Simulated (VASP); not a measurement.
# K3RbCd2Pb2 (P1) in VASP: notebook

K3RbCd2Pb2 is run at these levels: PBE; tasks: single point.

Program: VASP 6.6.1. These are calculated values, not measurements. Logs are shortened: lines on timing, memory, paths and dates and some standing lists are left out, and cuts for length are marked.

## (1) The cell of the first run

The typed cell holds 8 atoms: a = 6.323 Å, b = 6.951 Å, c = 6.764 Å, α = 74.78°, β = 89.34°, γ = 90.66°.

## (2) Single point, PBE

INCAR

```
  ALGO = Normal
  EDIFF = 1E-6
  ENCUT = 400
  GGA = PE
  GGA_COMPAT = False
  ISIF = 2
  ISMEAR = 0
  LASPH = True
  LCHARG = False
  LREAL = False
  LWAVE = False
  NBANDS = 54
  NELM = 120
  PREC = Accurate
  SIGMA = 0.1
```

KPOINTS

```
k-points
0
Gamma
  3 2 3
```

POSCAR

```
K3RbCd2Pb2
1.0
   -6.3231220000      0.0597360000     -0.0001800000
    0.0399360000     -4.2402590000      5.5080410000
   -0.0396310000      4.0878050000      5.3883330000
K Rb Pb Cd
3 1 2 2
Direct
    0.7538822348      0.3568148294      0.9636752200
    0.7301145516      0.9289520268      0.6639561010
    0.2225824939      0.7237429214      0.9121680825
    0.2513039506      0.0303366558      0.3057199120
    0.7343122788      0.7802354349      0.2354812538
    0.2438739063      0.2214572863      0.8240936639
    0.0214436654      0.4698842625      0.4917964566
    0.4542421405      0.5315114871      0.4884300396
```

Potentials or basis: VASP PAW PBE potentials, release 64 (K_sv, Rb_sv, Pb_d, Cd).

Started as:

```
$ cat potpaw_PBE.64/K_sv/POTCAR potpaw_PBE.64/Rb_sv/POTCAR potpaw_PBE.64/Pb_d/POTCAR potpaw_PBE.64/Cd/POTCAR > POTCAR
$ mpirun -np 1 vasp_std > vasp.out
```

OUTCAR:

```text
EDIFF = 1E-6
   ENCUT = 400
   GGA = PE
   ISIF = 2
   ISMEAR = 0
   LASPH = True
   LREAL = False
   NELM = 120
   PREC = Accurate

 ion  position               nearest neighbor table
   1  0.754  0.357  0.964-   6 3.44   7 3.49   6 3.56   8 3.68   5 3.86   5 3.95   4 4.18   4 4.24

   2  0.730  0.929  0.664-   5 3.32   3 3.68   3 3.70   8 3.71   5 3.73   4 3.85   4 4.01
   3  0.223  0.724  0.912-   6 3.35   2 3.68   6 3.70   2 3.70   8 3.76   4 3.83   5 3.85   4 4.10

   4  0.251  0.030  0.306-   6 3.18   8 3.62   5 3.62   5 3.78   3 3.83   2 3.85   7 3.89   2 4.01
                             7 4.02   6 4.06   3 4.10   8 4.18   1 4.18   1 4.24
   5  0.734  0.780  0.235-   8 2.71   7 3.03   2 3.32   4 3.62   2 3.73   4 3.78   3 3.85   1 3.86
                             1 3.95
   6  0.244  0.221  0.824-   7 2.85   8 2.98   4 3.18   3 3.35   1 3.44   1 3.56   3 3.70   4 4.06

   7  0.021  0.470  0.492-   8 2.76   6 2.85   5 3.03   1 3.49   8 3.62   4 3.89   4 4.02
   8  0.454  0.532  0.488-   5 2.71   7 2.76   6 2.98   7 3.62   4 3.62   1 3.68   2 3.71   3 3.76
                             4 4.18

  LATTYP: Found a triclinic cell.
 ALAT       =     9.2056325892
 B/A-ratio  =     0.6869059899
 C/A-ratio  =     1.1837796434
 COS(alpha) =     0.0001886097
 COS(beta)  =     0.5791898848
 COS(gamma) =     0.6784228610

  Lattice vectors:

 A1 = (  -6.2834910000,  -4.0280690000,  -5.3885130000)
 A2 = (  -6.3231220000,   0.0597360000,  -0.0001800000)
 A3 = (  -0.0003050000,   0.1524540000, -10.8963740000)

Analysis of symmetry for initial positions (statically):
=====================================================================
 Subroutine PRICEL returns:
 Original cell was already a primitive cell.

 Routine SETGRP: Setting up the symmetry group for a
 triclinic supercell.

 Subroutine GETGRP returns: Found  1 space group operations
 (whereof  1 operations were pure point group operations)
 out of a pool of  2 trial point group operations.

The static configuration has the point symmetry C_1 .

Analysis of symmetry for dynamics (positions and initial velocities):
=====================================================================
 Subroutine PRICEL returns:
 Original cell was already a primitive cell.

 Routine SETGRP: Setting up the symmetry group for a
 triclinic supercell.

 Subroutine GETGRP returns: Found  1 space group operations
 (whereof  1 operations were pure point group operations)
 out of a pool of  2 trial point group operations.

The dynamic configuration has the point symmetry C_1 .

 Subroutine INISYM returns: Found  1 space group operations
 (whereof  1 operations are pure point group operations),
 and found     1 'primitive' translations

----------------------------------------------------------------------------------------

                                     Primitive cell

  volume of cell :     286.8145

  direct lattice vectors                    reciprocal lattice vectors
    -6.323122000  0.059736000 -0.000180000    -0.158164002 -0.001511352 -0.000016719
     0.039936000 -4.240259000  5.508041000    -0.001124815 -0.118791404  0.090111639
    -0.039631000  4.087805000  5.388333000     0.001144521  0.121430441  0.093472582

  length of vectors
     6.323404166  6.951252184  6.763568056     0.158171223  0.149106574  0.153244202

  position of ions in fractional coordinates (direct lattice)
     0.753882235  0.356814829  0.963675220
     0.730114552  0.928952027  0.663956101
     0.222582494  0.723742921  0.912168083
     0.251303951  0.030336656  0.305719912
     0.734312279  0.780235435  0.235481254
     0.243873906  0.221457286  0.824093664
     0.021443665  0.469884263  0.491796457
     0.454242141  0.531511487  0.488430040

  ion indices of the primitive-cell ions
   primitive index   ion index
                 1           1
                 2           2
                 3           3
                 4           4
                 5           5
                 6           6
                 7           7
                 8           8

----------------------------------------------------------------------------------------

 KPOINTS: k-points

Automatic generation of k-mesh.
 Grid dimensions read from file:
 generate k-points for:    3    2    3

 Generating k-lattice:

  Cartesian coordinates                     Fractional coordinates (reciprocal lattice)
    -0.052721334 -0.000503784 -0.000005573     0.333333333  0.000000000 -0.000000000
    -0.000562408 -0.059395702  0.045055819     0.000000000  0.500000000  0.000000000
     0.000381507  0.040476814  0.031157527     0.000000000 -0.000000000  0.333333333

  Length of vectors
     0.052723741  0.074553287  0.051081401

  Shift w.r.t. Gamma in fractional coordinates (k-lattice)
     0.000000000  0.000000000  0.000000000

 Subroutine IBZKPT returns following result:
 ===========================================

 Found     10 irreducible k-points:

 Following reciprocal coordinates:
            Coordinates               Weight
  0.000000  0.000000  0.000000      1.000000
  0.333333 -0.000000  0.000000      2.000000
 -0.000000  0.500000 -0.000000      1.000000
  0.333333  0.500000 -0.000000      2.000000
  0.000000  0.000000  0.333333      2.000000
  0.333333 -0.000000  0.333333      2.000000
 -0.333333  0.000000  0.333333      2.000000
  0.000000  0.500000  0.333333      2.000000
  0.333333  0.500000  0.333333      2.000000
 -0.333333  0.500000  0.333333      2.000000
   k-points           NKPTS =     10   k-points in BZ     NKDIM =     10   number of bands    NBANDS=     54
   number of dos      NEDOS =    301   number of ions     NIONS =      8
   total plane-waves  NPLWV =  96768
   dimension x,y,z NGX =    42 NGY =   48 NGZ =   48
   dimension x,y,z NGXF=    84 NGYF=   96 NGZF=   96
   ions per type =               3   1   2   2
   NGX,Y,Z   is equivalent  to a cutoff of  11.04, 11.48, 11.80 a.u.
   NGXF,Y,Z  is equivalent  to a cutoff of  22.08, 22.96, 23.60 a.u.
 SYSTEM =  unknown system
   PREC   = accura    normal or accurate (medium, high low for compatibility)
   ISTART =      0    job   : 0-new  1-cont  2-samecut
   ICHARG =      2    charge: 1-file 2-atom 10-const
   ISPIN  =      1    spin polarized calculation?
   LNONCOLLINEAR =      F non collinear calculations
   LSORBIT =      F    spin-orbit coupling
   LASPH  =      T    aspherical Exc in radial PAW
   ENCUT  =  400.0 eV  29.40 Ry    5.42 a.u.  10.31 11.34 11.03*2*pi/ulx,y,z
   NELM   =    120;   NELMIN=  2; NELMDL= -5     # of ELM steps
   EDIFF  = 0.1E-05   stopping-criterion for ELM
   LREAL  =      F    real-space projection
   EDIFFG = 0.1E-04   stopping-criterion for IOM
   NSW    =      0    number of steps for IOM
   IBRION =     -1    ionic relax: 0-MD 1-quasi-New 2-CG
   NFREE  =      0    steps in history (QN), initial steepest desc. (CG)
   ISIF   =      2    stress and relaxation
   ISYM   =      2    0-nonsym 1-usesym 2-fastsym
   POTIM  = 0.5000    time-step for ionic-motion
   TEBEG  =    0.0;   TEEND  =   0.0 temperature during run
   PSTRESS=    0.0 pullay stress
   NELECT =      88.0000    total number of electrons
   NUPDOWN=      -1.0000    fix difference up-down
   EMIN   =  10.00;   EMAX   =-10.00  energy-range for DOS
   EFERMI =   0.00;   METHOD = LEGACY
   ISMEAR =     0;   SIGMA  =   0.10  broadening in eV -4-tet -1-fermi 0-gaus
   EFERMI_NEDOS =   21; number of points for ismear=-14 and -15
   IALGO  =     38    algorithm
   IMIX   =      4    mixing-type and parameters
     AMIX     =   0.40;   BMIX     =  1.00
     AMIX_MAG =   1.60;   BMIX_MAG =  1.00
  volume/ion in A,a.u.               =      35.85       241.94
  Fermi-wavevector in a.u.,A,eV,Ry     =   1.104169  2.086576 16.588062  1.219188
  Thomas-Fermi vector in A             =   2.240637
   LORBIT       =      0    0 simple, 1 ext, 2 COOP (PROOUT), +10 PAW based schemes
   GGA     = PE    functional components
   LHFCALC =     F    Hartree Fock is set to
   AEXX    =    0.0000 exact exchange contribution
   IVDW    =     0    specifies the selected vdW correction
   LEPSILON=     F    determine dielectric tensor
   LRPA    =     F    only Hartree local field effects (RPA)
 non-spin polarized calculation
 Gauss-broadening in eV      SIGMA  =   0.10
  energy-cutoff  :      400.00
  volume of cell :      286.81
 maximum number of plane-waves:      5223
 NGX is ok and might be reduce to    42
   NGX = 21   NGY = 23   NGZ = 23

 number of electron      88.0000005 magnetization

 Free energy of the ion-electron system (eV)
  ---------------------------------------------------
  ext. energy  EPLUGINS =         0.00000000
  ---------------------------------------------------
  free energy    TOTEN  =       -13.03100923 eV

  energy without entropy =      -13.02359755  energy(sigma->0) =      -13.02730339

 E-fermi :   2.1744     XC(G=0):  -8.2340

 val. band max:        2.0598729808   @ k =   0.3333  -0.0000   0.3333
 cond. band min:       2.2156523828   @ k =   0.0000   0.0000   0.0000
 fundamental gap:      0.1557794020
 Fermi energy:         2.1743818432

 k-point     1 :       0.0000    0.0000    0.0000
  band No.  band energies     occupation
      1     -29.1996      2.00000
      2     -29.1701      2.00000
      3     -28.8761      2.00000
      4     -25.5758      2.00000
      5     -14.1394      2.00000
      6     -14.0950      2.00000
[... 46 lines left out ...]
     53       6.1894      0.00000
     54       6.5019      0.00000

 k-point     2 :       0.3333   -0.0000    0.0000
  band No.  band energies     occupation
      1     -29.1923      2.00000
      2     -29.1774      2.00000
      3     -28.8762      2.00000
      4     -25.5758      2.00000
      5     -14.1410      2.00000
      6     -14.0895      2.00000
[... 46 lines left out ...]
     53       5.6341      0.00000
     54       6.2409      0.00000
[... 397 lines left out ...]
     53       6.0606      0.00000
     54       6.1378      0.00000

 k-point    10 :      -0.3333    0.5000    0.3333
  band No.  band energies     occupation
      1     -29.1921      2.00000
      2     -29.1774      2.00000
      3     -28.8763      2.00000
      4     -25.5757      2.00000
      5     -14.1410      2.00000
      6     -14.0942      2.00000
[... 46 lines left out ...]
     53       5.9339      0.00000
     54       6.1450      0.00000

------------------------ aborting loop because EDIFF is reached ----------------------------------------

  FORCE on cell =-STRESS in cart. coord.  units (eV):
  Direction    XX          YY          ZZ          XY          YZ          ZX
  --------------------------------------------------------------------------------------
  -------------------------------------------------------------------------------------
  Total        6.5926694      6.3200233      4.3049835      1.4264691      0.9700506     -0.0458017
  in kB       36.8273794     35.3043480     24.0481132      7.9684137      5.4188096     -0.2558533
  external PRESSURE =      32.0599469 kB  Pullay stress =       0.0000000 kB

 VOLUME and BASIS-vectors are now :
 -----------------------------------------------------------------------------
  energy-cutoff  :      400.00
  volume of cell :      286.81
      direct lattice vectors                 reciprocal lattice vectors
    -6.323122000  0.059736000 -0.000180000    -0.158164002 -0.001511352 -0.000016719
     0.039936000 -4.240259000  5.508041000    -0.001124815 -0.118791404  0.090111639
    -0.039631000  4.087805000  5.388333000     0.001144521  0.121430441  0.093472582

 POSITION                                       TOTAL-FORCE (eV/Angst)
 -----------------------------------------------------------------------------------
     -4.79083      2.47136      7.15782         0.236225      0.360822      0.198757
     -4.60582     -1.18126      8.69419        -0.057512     -0.129166      0.661444
     -1.41466      0.67320      8.90143        -0.046260      0.521848     -0.027314
     -1.59993      1.13610      1.81437         0.131502      0.402394      0.561371
     -4.62132     -2.30193      5.56629        -0.725155     -0.514762     -0.515443
     -1.56586      2.44427      5.66024        -0.180878     -1.016013     -0.481449
     -0.13632      0.01922      5.23810         0.991370     -0.361826     -0.124560
     -2.87036     -0.23001      5.55933        -0.349292      0.736703     -0.272805
 -----------------------------------------------------------------------------------
    total drift:                               -0.000728      0.001118      0.000557

  FREE ENERGIE OF THE ION-ELECTRON SYSTEM (eV)
  ---------------------------------------------------
  free  energy   TOTEN  =       -13.0310092282 eV

  energy  without entropy=      -13.0235975523  energy(sigma->0) =      -13.02730339
```

Run time: 2.1 min. Hardware: 1 thread of Intel Xeon 8481C, shared host; peak memory 0.35 GiB.

Results:

| Quantity | Value |
| --- | --- |
| Free energy | -13.0310 eV |
| Pressure | 3.2 GPa |
| Largest force | 1.139 eV/Å |

Forces on the atoms (eV/Å):
```
K    0.236  0.361  0.199
K   -0.058 -0.129  0.661
K   -0.046  0.522 -0.027
Rb   0.132  0.402  0.561
Pb  -0.725 -0.515 -0.515
Pb  -0.181 -1.016 -0.481
Cd   0.991 -0.362 -0.125
Cd  -0.349  0.737 -0.273
```

Caveat: the k points lie up to 0.47 Å⁻¹ apart; spin-orbit coupling is left out, which moves the levels of the heavy elements; forces of over 1 eV/Å act on the atoms, so gaps and moduli don't describe the material at rest.

(Part 1 of 2 ends here.)
